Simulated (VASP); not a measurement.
CdS, 2 atoms in the cell. The structure is cubic, space group F-43m (No. 216). The conventional cell has a = 5.926 Å, b = 5.926 Å, c = 5.926 Å, α = 90.00°, β = 90.00°, γ = 90.00°. Cd (site symmetry -43m) has 4 S at 2.57 Å within 3.4 Å. Within 3.4 Å of S (site symmetry -43m) lie 4 Cd at 2.57 Å. 

- Program: VASP 6.6.1
- Task: elastic constants
- Functional: PBE
- Potentials or basis: VASP PAW PBE potentials, release 64 (Cd, S)
- Cutoff: 600 eV
- k mesh: 8 × 8 × 8
- Occupations: gaussian, width 0.01 eV
- Spin: no spin polarisation
- Dipole correction: no
- Ions in elastic constants: relaxed
- Further INCAR settings: ALGO = Normal; EDIFF = 1e-08; NBANDS = 16; IBRION = 6; POTIM = 0.015; NSW = 1; ISIF = 3

Potentials or basis: VASP PAW PBE potentials, release 64 (Cd, S).

Run with:

```sh
$ cat potpaw_PBE.64/Cd/POTCAR potpaw_PBE.64/S/POTCAR > POTCAR
$ mpirun -np 1 vasp_std > vasp.out
```

Hardware: 1 thread of Intel(R) Xeon(R) Platinum 8488C (Sapphire Rapids), on a shared host.

How long does it take, and how much memory?

It took 12 min on 1 thread of Intel(R) Xeon(R) Platinum 8488C (Sapphire Rapids), with other jobs on the host, peak memory 0.4 GiB. Counts: scf iterations 187, k points 29.
